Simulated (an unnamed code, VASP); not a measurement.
Two plane-wave programs on YTe2F

Contents of INCAR:

```
SYSTEM = YTe2F
PREC = Accurate ; ENCUT = 600
EDIFF = 1E-6 ; ISMEAR = 0
SIGMA = 0.1 ; LREAL = .FALSE.
LASPH = .TRUE. ; NELM = 100
ALGO = Normal ; ISIF = 3
LWAVE = .FALSE. ; LCHARG = .FALSE.
GGA = PE ; IBRION = 2
NSW = 100 ; EDIFFG = -0.01
```

Contents of KPOINTS:

```
Automatic mesh
0
G
  8 8 12
  0 0 0
```

The input POSCAR:

```
YTe2F
1.0
    6.1126600264      0.0000000000      0.0000000000
    0.0000000000      6.1126600264      0.0000000000
    0.0000000000      0.0000000000      4.1797358068
Y Te F
1 2 1
Direct
    0.0000000000      0.0000000000      0.0000000000
    0.5000000000      0.0000000000      0.0000000000
    0.0000000000      0.5000000000      0.0000000000
    0.0000000000      0.0000000000      0.5000000000
```

Input for the unnamed code:

```yaml
crystal:
  lattice:
    - [6.1126600264, 0.0, 0.0]
    - [0.0, 6.1126600264, 0.0]
    - [0.0, 0.0, 4.1797358068]
  atoms:
    - { symbol: "Y", position: [0.0, 0.0, 0.0] }
    - { symbol: Te, position: [0.5, 0.0, 0.0] }
    - { symbol: Te, position: [0.0, 0.5, 0.0] }
    - { symbol: F, position: [0.0, 0.0, 0.5] }
basis:
  ecutwfc: 420
kpoints:
  mp_grid: { grid: [8, 8, 12] }
hamiltonian:
  xc: pbe
scf:
  occupations: { method: gaussian, width: 0.1 }
output:
  forces: true
  stress: true
  eigenvalues: true
  write_density: true
  write_potential: true
  elf: true
  volumetric_format: npy
relax:
  adjacent_minimum: "off"
  f_tol: 0.01
  max_steps: 80
  cell: { stress_tol: 0.05 }
```

Alike in both runs: task relaxation of cell and atoms; functional PBE; k mesh 8 × 8 × 12; occupations gaussian, width 0.1 eV; no spin polarisation.

|  | VASP | unnamed code |
| --- | --- | --- |
| version | VASP 6.6.1 | unnamed code |
| potentials or method | VASP PAW PBE potentials, release 64 (Y_sv, Te, F) | scalar-relativistic, plane waves, PAW |
| plane-wave cutoff (eV) | 600 | 420 |
| valence electrons in the cell | 30 | 50 |

The unnamed code gave:

```
gap on the k mesh at the Fermi level, each at its own relaxed structure (eV)  : none
relaxed volume (Å³/atom)                                                      : 39.31
relaxed length of the cell vector where the two differ most in proportion (Å) : 6.108
```

Q: What did VASP give for the same quantities?

A: gap on the k mesh at the Fermi level, each at its own relaxed structure (eV): none; relaxed volume (Å³/atom): 39.26; relaxed length of the cell vector where the two differ most in proportion (Å): 6.103.

A gap of «none» marks a metal or a gap that the smearing closes. VASP's potentials hold 30 valence electrons a cell and the unnamed code's 50, so a difference there can come from the potentials and not from the codes.

Spin-orbit coupling is off throughout.

Run times:

- unnamed code: 133 s of wall time on 1 thread of an Arm Neoverse V1, started by `dft run input.yaml --threads 1 --pin off --max-ram 2048MiB --backend cpu --events-out ev --progress --plain --runs-dir out`.

Each time is that of a single run on a shared host, so it is rough. The unnamed code's time covers its whole relaxation, of 4 steps. The unnamed code was a development build. These times show the scale of the cost.
